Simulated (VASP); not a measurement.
# Cu in VASP: relaxation of cell and atoms with PBE

Aim: the relaxation of cell and atoms of Cu with PBE.

All numbers are computed with VASP 6.6.1; they aren't measurements. Logs are shortened: lines on timing, memory, paths and dates and some standing lists are left out, and cuts for length are marked.

### Step 1. The cell of the first run

The cell holds a disordered packing, 10 atoms: a = 4.902 Å, b = 5.309 Å, c = 5.347 Å, α = 90.31°, β = 91.21°, γ = 94.58°.

### Step 2. Relaxation of cell and atoms, PBE

The input, INCAR:

```
PREC = Accurate
ENCUT = 600
EDIFF = 1E-6
ISMEAR = 0
SIGMA = 0.1
LREAL = False
LASPH = True
NELM = 100
ALGO = Normal
ISIF = 3
LWAVE = False
LCHARG = False
GGA = PE
IBRION = 2
NSW = 90
EDIFFG = -0.04
ISYM = 0
```

The input, KPOINTS:

```
Automatic mesh
0
Gamma
  3 3 3
```

The input, POSCAR:

```
Cu
1.0
    4.8975580000     -0.2035990000     -0.0544310000
   -0.2035990000      5.3052290000     -0.0153850000
   -0.0544310000     -0.0153850000      5.3467650000
Cu
10
Direct
    0.2939036693      0.7799564505      0.4611160548
    0.8908660304      0.0199018999      0.4537675096
    0.6951651794      0.5488280339      0.9593967492
    0.2921275406      0.7887734832      0.9520482040
    0.8801022392      0.0155140542      0.9609912626
    0.7059289707      0.5532158795      0.4521729962
    0.0889422479      0.4004078932      0.7145066884
    0.4970889619      0.1683220406      0.6986575704
    0.0943617315      0.4050051038      0.2045382454
    0.4916694783      0.1637248300      0.2086260134
```

Potentials or basis: VASP PAW PBE potentials, release 64 (Cu).

Run with:

```bash
> cat potpaw_PBE.64/Cu/POTCAR > POTCAR
> mpirun -np 1 vasp_std > vasp.out
```

OUTCAR:

```text
PREC = Accurate
   ENCUT = 600
   EDIFF = 1E-6
   ISMEAR = 0
   LREAL = False
   LASPH = True
   NELM = 100
   ISIF = 3
   GGA = PE
   IBRION = 2
   NSW = 90
   EDIFFG = -0.04
   ISYM = 0

 ion  position               nearest neighbor table
   1  0.294  0.780  0.461-   6 2.43   2 2.43   9 2.53   8 2.54   7 2.58  10 2.59   4 2.63   4 2.72

   2  0.891  0.020  0.454-   1 2.43  10 2.50   8 2.53   7 2.56   6 2.57   9 2.59   5 2.63   5 2.71

   3  0.695  0.549  0.959-   4 2.43   9 2.50   7 2.53   8 2.56   5 2.57  10 2.59   6 2.63   6 2.71

   4  0.292  0.789  0.952-   5 2.43   3 2.43  10 2.53   7 2.54   8 2.58   9 2.59   1 2.63   1 2.72

   5  0.880  0.016  0.961-   4 2.43   8 2.51  10 2.52   3 2.57   9 2.58   7 2.59   2 2.63   2 2.71

   6  0.706  0.553  0.452-   1 2.43   7 2.51   9 2.52   2 2.57  10 2.58   8 2.59   3 2.63   3 2.71

   7  0.089  0.400  0.715-   8 2.43   6 2.51   3 2.53   4 2.54   2 2.56   1 2.58   5 2.59   9 2.62
                             9 2.73
   8  0.497  0.168  0.699-   7 2.43   5 2.51   2 2.53   1 2.54   3 2.56   4 2.58   6 2.59  10 2.62
                            10 2.73
   9  0.094  0.405  0.205-  10 2.41   3 2.50   6 2.52   1 2.53   5 2.58   4 2.59   2 2.59   7 2.62
                             7 2.73
  10  0.492  0.164  0.209-   9 2.41   2 2.50   5 2.52   4 2.53   6 2.58   1 2.59   3 2.59   8 2.62
                             8 2.73

IMPORTANT INFORMATION: All symmetrisations will be switched off!
NOSYMM: (Re-)initialisation of all symmetry stuff for point group C_1.

----------------------------------------------------------------------------------------

                                     Primitive cell

  volume of cell :     138.6844

  direct lattice vectors                    reciprocal lattice vectors
     4.897558000 -0.203599000 -0.054431000     0.204533348  0.007855489  0.002104789
    -0.203599000  5.305229000 -0.015385000     0.007855489  0.188796555  0.000623221
    -0.054431000 -0.015385000  5.346765000     0.002104789  0.000623221  0.187052200

  length of vectors
     4.902090335  5.309156618  5.347064185     0.204694967  0.188960938  0.187065079

  position of ions in fractional coordinates (direct lattice)
     0.293903669  0.779956451  0.461116055
     0.890866030  0.019901900  0.453767510
     0.695165179  0.548828034  0.959396749
     0.292127541  0.788773483  0.952048204
     0.880102239  0.015514054  0.960991263
     0.705928971  0.553215880  0.452172996
     0.088942248  0.400407893  0.714506688
     0.497088962  0.168322041  0.698657570
     0.094361732  0.405005104  0.204538245
     0.491669478  0.163724830  0.208626013

  ion indices of the primitive-cell ions
   primitive index   ion index
                 1           1
                 2           2
                 3           3
                 4           4
                 5           5
                 6           6
                 7           7
                 8           8
                 9           9
                10          10

----------------------------------------------------------------------------------------

 KPOINTS: Automatic mesh

Automatic generation of k-mesh.
 Grid dimensions read from file:
 generate k-points for:    3    3    3

 Generating k-lattice:

  Cartesian coordinates                     Fractional coordinates (reciprocal lattice)
     0.068177783  0.002618496  0.000701596     0.333333333 -0.000000000 -0.000000000
     0.002618496  0.062932185  0.000207740    -0.000000000  0.333333333 -0.000000000
     0.000701596  0.000207740  0.062350733    -0.000000000 -0.000000000  0.333333333

  Length of vectors
     0.068231656  0.062986979  0.062355026

  Shift w.r.t. Gamma in fractional coordinates (k-lattice)
     0.000000000  0.000000000  0.000000000

 Subroutine IBZKPT returns following result:
 ===========================================

 Found     14 irreducible k-points:

 Following reciprocal coordinates:
            Coordinates               Weight
  0.000000  0.000000  0.000000      1.000000
  0.333333  0.000000 -0.000000      2.000000
  0.000000  0.333333  0.000000      2.000000
  0.333333  0.333333 -0.000000      2.000000
 -0.333333  0.333333  0.000000      2.000000
 -0.000000  0.000000  0.333333      2.000000
  0.333333 -0.000000  0.333333      2.000000
 -0.333333 -0.000000  0.333333      2.000000
  0.000000  0.333333  0.333333      2.000000
  0.333333  0.333333  0.333333      2.000000
 -0.333333  0.333333  0.333333      2.000000
 -0.000000 -0.333333  0.333333      2.000000
  0.333333 -0.333333  0.333333      2.000000
 -0.333333 -0.333333  0.333333      2.000000
   k-points           NKPTS =     14   k-points in BZ     NKDIM =     14   number of bands    NBANDS=     66
   number of dos      NEDOS =    301   number of ions     NIONS =     10
   total plane-waves  NPLWV =  80640
   dimension x,y,z NGX =    40 NGY =   42 NGZ =   48
   dimension x,y,z NGXF=    80 NGYF=   84 NGZF=   96
   ions per type =              10
   NGX,Y,Z   is equivalent  to a cutoff of  13.57, 13.15, 14.92 a.u.
   NGXF,Y,Z  is equivalent  to a cutoff of  27.13, 26.30, 29.85 a.u.
 SYSTEM =  unknown system
   PREC   = accura    normal or accurate (medium, high low for compatibility)
   ISTART =      0    job   : 0-new  1-cont  2-samecut
   ICHARG =      2    charge: 1-file 2-atom 10-const
   ISPIN  =      1    spin polarized calculation?
   LNONCOLLINEAR =      F non collinear calculations
   LSORBIT =      F    spin-orbit coupling
   LASPH  =      T    aspherical Exc in radial PAW
   ENCUT  =  600.0 eV  44.10 Ry    6.64 a.u.   9.79 10.60 10.68*2*pi/ulx,y,z
   NELM   =    100;   NELMIN=  2; NELMDL= -5     # of ELM steps
   EDIFF  = 0.1E-05   stopping-criterion for ELM
   LREAL  =      F    real-space projection
   EDIFFG = -.4E-01   stopping-criterion for IOM
   NSW    =     90    number of steps for IOM
   IBRION =      2    ionic relax: 0-MD 1-quasi-New 2-CG
   NFREE  =      1    steps in history (QN), initial steepest desc. (CG)
   ISIF   =      3    stress and relaxation
   ISYM   =      0    0-nonsym 1-usesym 2-fastsym
   POTIM  = 0.5000    time-step for ionic-motion
   TEBEG  =    0.0;   TEEND  =   0.0 temperature during run
   PSTRESS=    0.0 pullay stress
   NELECT =     110.0000    total number of electrons
   NUPDOWN=      -1.0000    fix difference up-down
   EMIN   =  10.00;   EMAX   =-10.00  energy-range for DOS
   EFERMI =   0.00;   METHOD = LEGACY
   ISMEAR =     0;   SIGMA  =   0.10  broadening in eV -4-tet -1-fermi 0-gaus
   EFERMI_NEDOS =   21; number of points for ismear=-14 and -15
   IALGO  =     38    algorithm
   IMIX   =      4    mixing-type and parameters
     AMIX     =   0.40;   BMIX     =  1.00
     AMIX_MAG =   1.60;   BMIX_MAG =  1.00
  volume/ion in A,a.u.               =      13.87        93.59
  Fermi-wavevector in a.u.,A,eV,Ry     =   1.515409  2.863708 31.245301  2.296465
  Thomas-Fermi vector in A             =   2.624937
   LORBIT       =      0    0 simple, 1 ext, 2 COOP (PROOUT), +10 PAW based schemes
   GGA     = PE    functional components
   LHFCALC =     F    Hartree Fock is set to
   AEXX    =    0.0000 exact exchange contribution
   IVDW    =     0    specifies the selected vdW correction
   LEPSILON=     F    determine dielectric tensor
   LRPA    =     F    only Hartree local field effects (RPA)
 conjugate gradient relaxation of ions
 non-spin polarized calculation
 Gauss-broadening in eV      SIGMA  =   0.10
  energy-cutoff  :      600.00
  volume of cell :      138.68
 maximum number of plane-waves:      4644
   NGX = 19   NGY = 21   NGZ = 21

--------------------------------------- Ionic step        1  -------------------------------------------

 number of electron     110.0000002 magnetization

 Free energy of the ion-electron system (eV)
  ---------------------------------------------------
  ext. energy  EPLUGINS =         0.00000000
  ---------------------------------------------------
  free energy    TOTEN  =       -34.68615714 eV

  energy without entropy =      -34.65735151  energy(sigma->0) =      -34.67175432

------------------------ aborting loop because EDIFF is reached ----------------------------------------

  FORCE on cell =-STRESS in cart. coord.  units (eV):
  Direction    XX          YY          ZZ          XY          YZ          ZX
  --------------------------------------------------------------------------------------
  -------------------------------------------------------------------------------------
  Total       -5.6928839     -4.3295203     -8.3896954     -4.1251122      0.4720326      0.2833656
  in kB      -65.7681208    -50.0176037    -96.9235461    -47.6561410      5.4532459      3.2736348
  external PRESSURE =     -70.9030902 kB  Pullay stress =       0.0000000 kB
[... 113 lines left out ...]
  FREE ENERGIE OF THE ION-ELECTRON SYSTEM (eV)
  ---------------------------------------------------
  free  energy   TOTEN  =       -35.1029666877 eV

  energy  without entropy=      -35.0832679199  energy(sigma->0) =      -35.09311730

[... ionic steps 4 to 45 ...]

--------------------------------------- Ionic step       46  -------------------------------------------

 number of electron     109.9999991 magnetization

------------------------ aborting loop because EDIFF is reached ----------------------------------------

  FORCE on cell =-STRESS in cart. coord.  units (eV):
  Direction    XX          YY          ZZ          XY          YZ          ZX
  --------------------------------------------------------------------------------------
  -------------------------------------------------------------------------------------
  Total        0.0296194      0.2681058      0.2287666      0.0250063     -0.0234124     -0.0592544
  in kB        0.3960427      3.5848609      3.0588537      0.3343604     -0.3130487     -0.7922940
  external PRESSURE =       2.3465857 kB  Pullay stress =       0.0000000 kB
[... 73 lines left out ...]
  energy  without entropy=      -37.1786389737  energy(sigma->0) =      -37.18550982

--------------------------------------- Ionic step       48  -------------------------------------------

 number of electron     109.9999989 magnetization

 Free energy of the ion-electron system (eV)
  ---------------------------------------------------
  ext. energy  EPLUGINS =         0.00000000
  ---------------------------------------------------
  free energy    TOTEN  =       -37.19356683 eV

  energy without entropy =      -37.17975987  energy(sigma->0) =      -37.18666335

 E-fermi :   7.4716     XC(G=0): -12.6345

 val. band max:        7.4194840931   @ k =   0.3333  -0.0000   0.3333
 cond. band min:       7.4899986743   @ k =   0.3333   0.3333  -0.0000
 fundamental gap:      0.0705145812
 Fermi energy:         7.4716216249

 k-point     1 :       0.0000    0.0000    0.0000
  band No.  band energies     occupation
      1      -1.8404      2.00000
      2       2.3708      2.00000
      3       2.3766      2.00000
      4       2.5990      2.00000
      5       2.6798      2.00000
      6       2.6805      2.00000
[... 992 lines left out ...]
  FREE ENERGIE OF THE ION-ELECTRON SYSTEM (eV)
  ---------------------------------------------------
  free  energy   TOTEN  =       -37.1935668273 eV

  energy  without entropy=      -37.1797598677  energy(sigma->0) =      -37.18666335

 reached required accuracy - stopping structural energy minimisation
```

Wall time 69 min (1 thread of AMD EPYC 9R45 (Zen 5), shared host); peak memory 0.3 GiB.

What came out:

```
Free energy                           : -37.1936 eV
Relaxed volume                        : 12.00 Å³/atom
Relaxed cell                          : a = 4.419 Å, b = 5.691 Å, c = 5.211 Å, α = 76.63°, β = 106.35°, γ = 104.33°
Space group after relaxing (to 0.1 Å) : Immm (No. 71)
Energy gained by relaxing             : 250.7 meV/atom
Ionic steps                           : 48
Pressure after relaxing               : 0.1 GPa
Largest force after relaxing          : 0.028 eV/Å
Band gap on the k mesh                : zero (bands 55 and 56 overlap by 1.02 eV)
```

Forces in eV/Å, atoms in the order of the input:
```
Cu   0.002 -0.002  0.000
Cu  -0.011  0.000 -0.017
Cu   0.011  0.000  0.017
Cu  -0.002  0.002  0.000
Cu  -0.015  0.000 -0.017
Cu   0.015 -0.001  0.017
Cu  -0.009 -0.020 -0.015
Cu   0.009  0.020  0.016
Cu  -0.008 -0.021 -0.015
Cu   0.008  0.021  0.016
```

Stress tensor (GPa, compression positive):
```
 0.00 -0.03 -0.03
-0.03  0.14 -0.04
-0.03 -0.04  0.13
```

Step by step:
| step | energy change (eV) | largest force (eV/Å) | pressure (GPa) | volume (Å³) |
| --- | --- | --- | --- | --- |
| 1 | 0.0000 | 0.1332 | -7.09 | 138.68 |
| 3 | -0.4168 | 0.2718 | 1.83 | 126.52 |
| 5 | -1.1170 | 0.3816 | 3.92 | 122.37 |
| 7 | -1.1697 | 0.3737 | 4.83 | 121.29 |
| 9 | -1.5503 | 0.4457 | -2.32 | 126.13 |
| 11 | -1.5966 | 0.3898 | -1.06 | 124.72 |
| 13 | -1.6486 | 0.3040 | 1.42 | 122.18 |
| 15 | -1.6813 | 0.1851 | -1.04 | 124.04 |
| 17 | -1.7411 | 0.2640 | 0.39 | 122.79 |
| 19 | -1.7479 | 0.3359 | 1.08 | 122.37 |
| 21 | -1.8012 | 0.4079 | -0.36 | 123.66 |
| 23 | -1.8844 | 0.3061 | -0.22 | 122.90 |
| 25 | -1.9010 | 0.4499 | 0.13 | 122.42 |
| 27 | -1.9839 | 0.4335 | 0.23 | 122.03 |
| 29 | -2.0038 | 1.4247 | 2.29 | 119.86 |
| 31 | -2.1563 | 0.7262 | 0.02 | 121.20 |
| 33 | -2.2807 | 0.5200 | -1.51 | 121.98 |
| 35 | -2.3970 | 0.3925 | 1.74 | 118.85 |
| 37 | -2.4689 | 0.1869 | -1.23 | 121.29 |
| 39 | -2.4934 | 0.1566 | 0.69 | 119.51 |
| 41 | -2.5042 | 0.0784 | 0.25 | 120.33 |
| 43 | -2.5042 | 0.0689 | -0.38 | 120.43 |
| 45 | -2.5042 | 0.0752 | -0.43 | 120.37 |
| 47 | -2.5062 | 0.0441 | 0.21 | 119.79 |
| 48 | -2.5074 | 0.0277 | 0.09 | 119.98 |

Final structure:
```xyz
10
Lattice="4.3284 -0.6066 -0.6549 -0.5386 5.6163 0.7420 -0.6515 0.4782 5.1476" Properties=species:S:1:pos:R:3 pbc="T T T"
Cu    0.5477    4.4460    2.7406
Cu    2.9743    5.2535    3.0146
Cu    2.1250    3.2705    4.3852
Cu    0.2231    4.6846    5.3142
Cu    3.3009    5.0144    0.4407
Cu    2.4499    3.0314    1.8114
Cu   -0.2968    2.4676    4.1225
Cu    1.6064    1.0468    3.1901
Cu    0.0287    2.2287    1.5488
Cu    1.9325    0.8075    0.6162
```

Levels at points of the mesh, in eV from the Fermi level:
| k point | band 53 | band 54 | band 55 | band 56 | band 57 | band 58 |
| --- | --- | --- | --- | --- | --- | --- |
| (0.00, 0.00, 0.00) | -1.17 | -0.41 | -0.40 | 1.40 | 1.41 | 1.44 |

Caveat: the k points lie up to 0.50 Å⁻¹ apart in the final cell, too coarse for converged energies and pressures of a metal.

The gap in the log of VASP goes by the Fermi energy; the results here count the filled bands.